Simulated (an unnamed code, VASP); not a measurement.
Bi2H3: VASP beside the unnamed code

```
Bi H
1.0
     4.42555    0.00000    0.00000
    -2.21278    3.83264    0.00000
     0.00000    0.00000    4.59993
Bi H
2 3
Cartesian
  0.0000 2.5551 0.0000
  2.2128 1.2775 0.0000
  0.0000 2.5551 2.3000
  2.2128 1.2775 2.3000
  0.0000 0.0000 2.3000
```

Alike in both runs: task relaxation of cell and atoms; functional PBE; k mesh 6 × 6 × 4; occupations gaussian, width 0.1 eV; no spin polarisation.

|  | VASP | unnamed code |
| --- | --- | --- |
| version | VASP 6.6.1 | unnamed code |
| potentials or method | VASP PAW PBE potentials, release 64 (Bi_d, H), cutoff 600 eV | scalar-relativistic, plane waves, PAW |
| valence electrons in the cell | 33 | 33 |

```tsv
	VASP	unnamed code	unnamed code less VASP
gap on the k mesh at the Fermi level, each at its own relaxed structure (eV)	none	none	-
relaxed volume (Å³/atom)	20.03	20.05	+0.020
relaxed cell length with the largest relative difference (Å)	5.302	5.305	+0.0030
```

A gap of «none» marks a metal or a gap that the smearing closes.

Neither program's run includes spin-orbit coupling. Noted on VASP's run: the volume moved by over 15 %.

Cost of the runs:

|  | VASP | unnamed code |
| --- | --- | --- |
| wall time | not given | 25 s |
| run on | 1 core | 1 thread |
| processor | virtual AMD Turin | Intel Xeon Platinum 8488C (Sapphire Rapids) |
| launch command | `mpirun -np 1 vasp_std > vasp.out` | `dft run input.yaml --threads 1 --pin off --max-ram 2560MiB --backend cpu --events-out ev --progress --plain --runs-dir out` |

Each run was timed once on a shared host, so it is rough. The unnamed code's time covers its whole relaxation, of 10 steps. The unnamed code was a development build. These times show the scale of the cost.
